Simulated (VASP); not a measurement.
A run of VASP 6.6.1:

File INCAR:

```
SYSTEM = TiPbF6
PREC = Accurate
ENCUT = 600
EDIFF = 1E-6
ISMEAR = -1
SIGMA = 0.1
LREAL = .FALSE.
LASPH = .TRUE.
NELM = 200
ALGO = Normal
ISIF = 2
LWAVE = .FALSE.
LCHARG = .FALSE.
LMAXMIX = 4
LDAU = .TRUE.
LDAUTYPE = 2
LDAUL = -1 2 -1
LDAUU = 0 6.27 0
LDAUJ = 0 0 0
LDAUPRINT = 1
GGA = PE
NBANDS = 44
GGA_COMPAT = .FALSE.
```

File KPOINTS:

```
Automatic mesh
0
G
  4 4 4
  0 0 0
```

Contents of POSCAR:

```
TiPbF6
1.0
    2.6203640000      4.5386020000      0.0000000000
   -2.6203640000      4.5386020000      0.0000000000
    0.0000000000     -3.0257310000      4.6941940000
Pb Ti F
1 1 6
Direct
    0.5000000000      0.5000000000      0.5000000000
    0.0000000000      0.0000000000      0.0000000000
    0.2390000000      0.6190000000      0.7600000000
    0.9020000000      0.2390000000      0.7600000000
    0.6190000000      0.9020000000      0.7600000000
    0.7610000000      0.3810000000      0.2400000000
    0.0980000000      0.7610000000      0.2400000000
    0.3810000000      0.0980000000      0.2400000000
```

Potentials or basis: VASP PAW PBE potentials, release 64 (Pb_d, Ti_sv, F).

Command:

```sh
$ cat potpaw_PBE.64/Pb_d/POTCAR potpaw_PBE.64/Ti_sv/POTCAR potpaw_PBE.64/F/POTCAR > POTCAR
$ mpirun -np 1 vasp_std > vasp.out
```

Hardware: 1 thread of Intel Xeon 8481C (shared host).

Problem. How long does it take, and how much memory?

Solution. Wall time 3.2 min on 1 thread of Intel Xeon 8481C, with other jobs on the host, peak memory 0.31 GiB. Counts: scf iterations 16, k points 14.
